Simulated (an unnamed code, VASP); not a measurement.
**Si4W in VASP and in the unnamed code**

```
Si W
1.0
     3.15218   -3.78309    0.00000
     3.15218    3.78309    0.00000
     0.00000    0.00000    6.23782
Si W
8 2
Direct
  0.50393 0.76126 0.14056
  0.49607 0.23874 0.14056
  0.23874 0.49607 0.85944
  0.76126 0.50393 0.85944
  0.00393 0.26126 0.35944
  0.73874 0.99607 0.64056
  0.99607 0.73874 0.35944
  0.26126 0.00393 0.64056
  0.00000 0.00000 0.00000
  0.50000 0.50000 0.50000
```

Alike in both runs: functional PBE; k mesh 6 × 6 × 6; occupations gaussian, width 0.1 eV; no spin polarisation.

The unnamed code relaxed the structure, and its values are those at the end. VASP's run is a single point on that final structure, the one shown.

|  | VASP | unnamed code |
| --- | --- | --- |
| version | VASP 6.6.1 | unnamed code |
| potentials or method | VASP PAW PBE potentials, release 64 (Si, W_sv) | scalar-relativistic, plane waves, PAW |
| plane-wave cutoff (eV) | 520 | 420 |
| valence electrons in the cell | 60 | 60 |

|  | VASP | unnamed code | unnamed code less VASP |
| --- | --- | --- | --- |
| gap on the k mesh at the Fermi level (eV) | none | none | - |
| pressure (GPa) | 0.0 | 0.0 | +0.04 |
| rms of the force components (eV/Å) | 0.007 | 0.003 | -0.0038 |

A gap of «none» marks a metal or a gap that the smearing closes.

Neither program's run includes spin-orbit coupling.

Time and hardware:

- unnamed code: 97 s of wall time on 1 thread of an Arm Neoverse V2, started by `dft run input.yaml --threads 1 --pin off --max-ram 2560MiB --backend cpu --events-out ev --progress --plain --runs-dir out`.

Each time is that of a single run on a host shared with other jobs, which can slow it. The unnamed code's time covers its whole relaxation, of 6 steps. The unnamed code was a development build.
